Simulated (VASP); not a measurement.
# Sn2HO2 in VASP: single point with PBE+D3(BJ)

Aim: the single point of Sn2HO2 with PBE+D3(BJ).

All numbers are computed with VASP 6.6.1; they aren't measurements. Logs are shortened: lines on timing, memory, paths and dates and some standing lists are left out, and cuts for length are marked.

### Step 1. The cell of the first run

The cell holds a slab with vacuum, 5 atoms: a = 3.820 Å, b = 3.820 Å, c = 19.463 Å, α = 90.00°, β = 90.00°, γ = 90.00°.

### Step 2. Single point, PBE+D3(BJ), collinear spin

The input, INCAR:

```
PREC = Accurate
ENCUT = 640
EDIFF = 1E-6
ISMEAR = 0
SIGMA = 0.05
LREAL = False
LASPH = True
NELM = 300
ALGO = Normal
ISIF = 2
LWAVE = False
LCHARG = False
ISPIN = 2
MAGMOM = 0 0 0 0 1
LORBIT = 11
LDIPOL = True
IDIPOL = 3
DIPOL = 0.5 0.5 0.301
GGA = PE
IVDW = 12
NBANDS = 32
GGA_COMPAT = False
NELMDL = -8
AMIX = 0.1
BMIX = 1E-4
AMIX_MAG = 0.4
BMIX_MAG = 1E-4
KPAR = 4
```

The input, KPOINTS:

```
regular mesh
0
Gamma
  7 7 1
```

The input, POSCAR:

```
Sn2HO2
1.0
    3.8201629938      0.0000000000      0.0000000000
    0.0000000000      3.8201629938      0.0000000000
    0.0000000000      0.0000000000     19.4630415395
Sn O H
2 2 1
Direct
    0.7500000000      0.2500000000      0.2055177240
    0.2500000000      0.7500000000      0.3269294538
    0.2500000000      0.2500000000      0.2662235889
    0.7500000000      0.7500000000      0.2662235889
    0.7500000000      1.2500000000      0.4399642020
```

Potentials or basis: VASP PAW PBE potentials, release 64 (Sn_d, O, H).

On the command line:

```sh
cat potpaw_PBE.64/Sn_d/POTCAR potpaw_PBE.64/O/POTCAR potpaw_PBE.64/H/POTCAR > POTCAR
mpirun -np 4 vasp_std > vasp.out
```

OUTCAR:

```text
PREC = Accurate
   ENCUT = 640
   EDIFF = 1E-6
   ISMEAR = 0
   LREAL = False
   LASPH = True
   NELM = 300
   ISIF = 2
   ISPIN = 2
   LORBIT = 11
   GGA = PE
   IVDW = 12
   NELMDL = -8
   AMIX = 0.1
   AMIX_MAG = 0.4
 IVDW          = 12

 ion  position               nearest neighbor table
   1  0.750  0.250  0.206-   3 2.25   4 2.25   4 2.25   3 2.25   2 3.59   2 3.59   2 3.59   2 3.59

   2  0.250  0.750  0.327-   3 2.25   4 2.25   3 2.25   4 2.25   1 3.59   1 3.59   1 3.59   1 3.59

   3  0.250  0.250  0.266-   1 2.25   1 2.25   2 2.25   2 2.25
   4  0.750  0.750  0.266-   1 2.25   1 2.25   2 2.25   2 2.25
   5  0.750  0.250  0.440-

  LATTYP: Found a simple tetragonal cell.
 ALAT       =     3.8201629938
 C/A-ratio  =     5.0948196637

  Lattice vectors:

 A1 = (   3.8201629938,   0.0000000000,   0.0000000000)
 A2 = (   0.0000000000,   3.8201629938,   0.0000000000)
 A3 = (   0.0000000000,   0.0000000000,  19.4630415395)

Analysis of symmetry for initial positions (statically):
=====================================================================
 Subroutine PRICEL returns:
 Original cell was already a primitive cell.

 Routine SETGRP: Setting up the symmetry group for a
 simple tetragonal supercell.

 Subroutine GETGRP returns: Found  8 space group operations
 (whereof  2 operations were pure point group operations)
 out of a pool of 16 trial point group operations.

The static configuration has the point symmetry C_1h.
 The point group associated with its full space group is C_4v.

Analysis of symmetry for dynamics (positions and initial velocities):
=====================================================================
 Subroutine PRICEL returns:
 Original cell was already a primitive cell.

 Routine SETGRP: Setting up the symmetry group for a
 simple tetragonal supercell.

 Subroutine GETGRP returns: Found  8 space group operations
 (whereof  2 operations were pure point group operations)
 out of a pool of 16 trial point group operations.

The dynamic configuration has the point symmetry C_1h.
 The point group associated with its full space group is C_4v.

Analysis of structural, dynamic, and magnetic symmetry:
=====================================================================
 Subroutine PRICEL returns:
 Original cell was already a primitive cell.

 Routine SETGRP: Setting up the symmetry group for a
 simple tetragonal supercell.

 Subroutine GETGRP returns: Found  8 space group operations
 (whereof  2 operations were pure point group operations)
 out of a pool of 16 trial point group operations.

The overall configuration has the point symmetry C_1h.
 The point group associated with its full space group is C_4v.

 Subroutine INISYM returns: Found  8 space group operations
 (whereof  2 operations are pure point group operations),
 and found     1 'primitive' translations

----------------------------------------------------------------------------------------

                                     Primitive cell

  volume of cell :     284.0367

  direct lattice vectors                    reciprocal lattice vectors
     3.820162994  0.000000000  0.000000000     0.261768935  0.000000000  0.000000000
     0.000000000  3.820162994  0.000000000     0.000000000  0.261768935  0.000000000
     0.000000000  0.000000000 19.463041540     0.000000000  0.000000000  0.051379431

  length of vectors
     3.820162994  3.820162994 19.463041540     0.261768935  0.261768935  0.051379431

  position of ions in fractional coordinates (direct lattice)
     0.750000000  0.250000000  0.205517724
     0.250000000  0.750000000  0.326929454
     0.250000000  0.250000000  0.266223589
     0.750000000  0.750000000  0.266223589
     0.750000000  0.250000000  0.439964202

  ion indices of the primitive-cell ions
   primitive index   ion index
                 1           1
                 2           2
                 3           3
                 4           4
                 5           5

[... 35 lines left out ...]
  0.285714  0.285714  0.000000      4.000000
  0.428571  0.285714  0.000000      8.000000
  0.428571  0.428571  0.000000      4.000000
   k-points           NKPTS =     10   k-points in BZ     NKDIM =     10   number of bands    NBANDS=     32
   number of dos      NEDOS =    301   number of ions     NIONS =      5
   total plane-waves  NPLWV = 165888
   dimension x,y,z NGX =    32 NGY =   32 NGZ =  162
   dimension x,y,z NGXF=    64 NGYF=   64 NGZF=  324
   ions per type =               2   2   1
   NGX,Y,Z   is equivalent  to a cutoff of  13.93, 13.93, 13.84 a.u.
   NGXF,Y,Z  is equivalent  to a cutoff of  27.85, 27.85, 27.67 a.u.
 SYSTEM =  unknown system
   PREC   = accura    normal or accurate (medium, high low for compatibility)
   ISTART =      0    job   : 0-new  1-cont  2-samecut
   ICHARG =      2    charge: 1-file 2-atom 10-const
   ISPIN  =      2    spin polarized calculation?
   LNONCOLLINEAR =      F non collinear calculations
   LSORBIT =      F    spin-orbit coupling
   LASPH  =      T    aspherical Exc in radial PAW
   ENCUT  =  640.0 eV  47.04 Ry    6.86 a.u.   7.88  7.88 40.15*2*pi/ulx,y,z
   NELM   =    300;   NELMIN=  2; NELMDL= -8     # of ELM steps
   EDIFF  = 0.1E-05   stopping-criterion for ELM
   LREAL  =      F    real-space projection
   EDIFFG = 0.1E-04   stopping-criterion for IOM
   NSW    =      0    number of steps for IOM
   IBRION =     -1    ionic relax: 0-MD 1-quasi-New 2-CG
   NFREE  =      0    steps in history (QN), initial steepest desc. (CG)
   ISIF   =      2    stress and relaxation
   ISYM   =      2    0-nonsym 1-usesym 2-fastsym
   POTIM  = 0.5000    time-step for ionic-motion
   TEBEG  =    0.0;   TEEND  =   0.0 temperature during run
   PSTRESS=    0.0 pullay stress
   NELECT =      41.0000    total number of electrons
   NUPDOWN=      -1.0000    fix difference up-down
   EMIN   =  10.00;   EMAX   =-10.00  energy-range for DOS
   EFERMI =   0.00;   METHOD = LEGACY
   ISMEAR =     0;   SIGMA  =   0.05  broadening in eV -4-tet -1-fermi 0-gaus
   EFERMI_NEDOS =   21; number of points for ismear=-14 and -15
   IALGO  =     38    algorithm
   IMIX   =      4    mixing-type and parameters
     AMIX     =   0.10;   BMIX     =  0.00
     AMIX_MAG =   0.40;   BMIX_MAG =  0.00
  volume/ion in A,a.u.               =      56.81       383.35
  Fermi-wavevector in a.u.,A,eV,Ry     =   0.858772  1.622844 10.034155  0.737490
  Thomas-Fermi vector in A             =   1.976027
   LORBIT       =     11    0 simple, 1 ext, 2 COOP (PROOUT), +10 PAW based schemes
   GGA     = PE    functional components
   LHFCALC =     F    Hartree Fock is set to
   AEXX    =    0.0000 exact exchange contribution
   IVDW    =    12    specifies the selected vdW correction
   LEPSILON=     F    determine dielectric tensor
   LRPA    =     F    only Hartree local field effects (RPA)
 spin polarized calculation
 Gauss-broadening in eV      SIGMA  =   0.05
  energy-cutoff  :      640.00
  volume of cell :      284.04
 maximum number of plane-waves:     10469
 NGX is ok and might be reduce to    32

 dipolmoment           0.000000      0.000000     -0.021871 electrons x Angstroem

 number of electron      41.0000015 magnetization       1.0000000

 dipolmoment           0.000000      0.000000      0.019778 electrons x Angstroem

 Free energy of the ion-electron system (eV)
  ---------------------------------------------------
  ext. energy  EPLUGINS =         0.00000000
  ---------------------------------------------------
  free energy    TOTEN  =       -23.76599966 eV

  energy without entropy =      -23.76599966  energy(sigma->0) =      -23.76599966

 E-fermi :  -2.0224     XC(G=0):  -3.5012

 val. band max:       -2.2949685786   @ k =   0.0000   0.0000   0.0000
 cond. band min:      -0.8621766160   @ k =   0.4286   0.0000   0.0000
 fundamental gap:      1.4327919626
 Fermi energy:        -2.0223659758

 spin component 1

 k-point     1 :       0.0000    0.0000    0.0000
  band No.  band energies     occupation
      1     -23.1826      1.00000
      2     -22.8210      1.00000
      3     -22.7846      1.00000
      4     -22.7846      1.00000
      5     -22.7677      1.00000
      6     -22.7403      1.00000
[... 339 lines left out ...]
     31       6.0958      0.00000
     32       6.3887      0.00000
 Fermi energy:        -2.0223659758

 spin component 2

 k-point     1 :       0.0000    0.0000    0.0000
  band No.  band energies     occupation
      1     -23.1732      1.00000
      2     -22.8139      1.00000
      3     -22.7778      1.00000
      4     -22.7778      1.00000
      5     -22.7625      1.00000
      6     -22.7340      1.00000
[... 339 lines left out ...]
     31       6.7200      0.00000
     32       6.8134      0.00000

------------------------ aborting loop because EDIFF is reached ----------------------------------------

 vacuum level on the upper side and lower side of the slab       (xc-potential included)         0.081        -0.162

 Edisp (eV)   -0.61548

 E8    (eV) :    -0.2690

  FORCE on cell =-STRESS in cart. coord.  units (eV):
  Direction    XX          YY          ZZ          XY          YZ          ZX
  --------------------------------------------------------------------------------------
  -------------------------------------------------------------------------------------
  Total      -0.13964    -0.13964    -0.22370    -0.00000     0.00000    -0.00000
  in kB      -0.78767    -0.78767    -1.26182    -0.00000     0.00000    -0.00000
  external pressure =       -0.95 kB  Pullay stress =        0.00 kB

 VOLUME and BASIS-vectors are now :
 -----------------------------------------------------------------------------
  energy-cutoff  :      640.00
  volume of cell :      284.04
      direct lattice vectors                 reciprocal lattice vectors
     3.820162994  0.000000000  0.000000000     0.261768935  0.000000000  0.000000000
     0.000000000  3.820162994  0.000000000     0.000000000  0.261768935  0.000000000
     0.000000000  0.000000000 19.463041540     0.000000000  0.000000000  0.051379431

 POSITION                                       TOTAL-FORCE (eV/Angst)
 -----------------------------------------------------------------------------------
      2.86512      0.95504      4.00000         0.000000      0.000000     -0.046981
      0.95504      2.86512      6.36304         0.000000      0.000000      0.196341
      0.95504      0.95504      5.18152         0.000000      0.000000     -0.015439
      2.86512      2.86512      5.18152         0.000000      0.000000     -0.015439
      2.86512      0.95504      8.56304         0.000000      0.000000     -0.118482
 -----------------------------------------------------------------------------------
    total drift:                                0.000000     -0.000000     -0.000297

  FREE ENERGIE OF THE ION-ELECTRON SYSTEM (eV)
  ---------------------------------------------------
  free  energy   TOTEN  =       -24.3814804358 eV

  energy  without entropy=      -24.3814804358  energy(sigma->0) =      -24.38148044

 vacuum level on the upper side and lower side of the slab         2.992         2.744

 total charge

# of ion       s       p       d       tot
------------------------------------------
    1        1.280   0.763  10.054  12.097
    2        1.277   0.753  10.056  12.086
    3        1.572   3.431   0.000   5.004
    4        1.572   3.431   0.000   5.004
    5        0.379   0.000   0.000   0.379
--------------------------------------------------
tot          6.080   8.379  20.111  34.570

 magnetization (x)

# of ion       s       p       d       tot
------------------------------------------
    1        0.000  -0.000   0.000   0.001
    2        0.043   0.000   0.002   0.045
    3        0.001   0.019   0.000   0.019
    4        0.001   0.019   0.000   0.019
    5        0.358   0.000   0.000   0.358
--------------------------------------------------
tot          0.403   0.037   0.002   0.442
```

It took 2.2 min on 4 MPI ranks of AMD EPYC 7R13 (Zen 3), shared host; peak memory 0.67 GiB.

What came out:

```
Free energy                                           : -24.3815 eV
Largest force                                         : 0.196 eV/Å
Band gap on the k mesh                                : 1.43 eV (least direct gap 1.59 eV)
Net moment                                            : 1.00 μB per cell
Site moments                                          : Sn +0.00, +0.04; O +0.02; H +0.36 μB
Valence electrons inside the program's atomic spheres : Sn 12.10, 12.09; O 5.00; H 0.38
Dispersion energy per atom                            : -0.123 eV
```

Forces in eV/Å, atoms in the order of the input:
```
Sn   0.000  0.000 -0.047
Sn   0.000  0.000  0.196
O    0.000  0.000 -0.015
O    0.000  0.000 -0.015
H    0.000  0.000 -0.118
```

Levels at points of the mesh, in eV from the valence-band top:
Spin up:
```csv
k point,band 19,band 20,band 21,band 22,band 23,band 24
"(0.00, 0.00, 0.00)",-1.99,-1.99,0.00,2.83,3.56,4.91
```
Spin down:
```
           k point  band 16  band 17  band 18  band 19  band 20  band 21  band 22  band 23  band 24  band 25
(0.00, 0.00, 0.00)    -4.05    -2.36    -1.96    -1.96    -0.55     1.59     2.83     4.18     4.99     5.32
```

Caveat: spin-orbit coupling is left out, which moves the levels of the heavy elements.
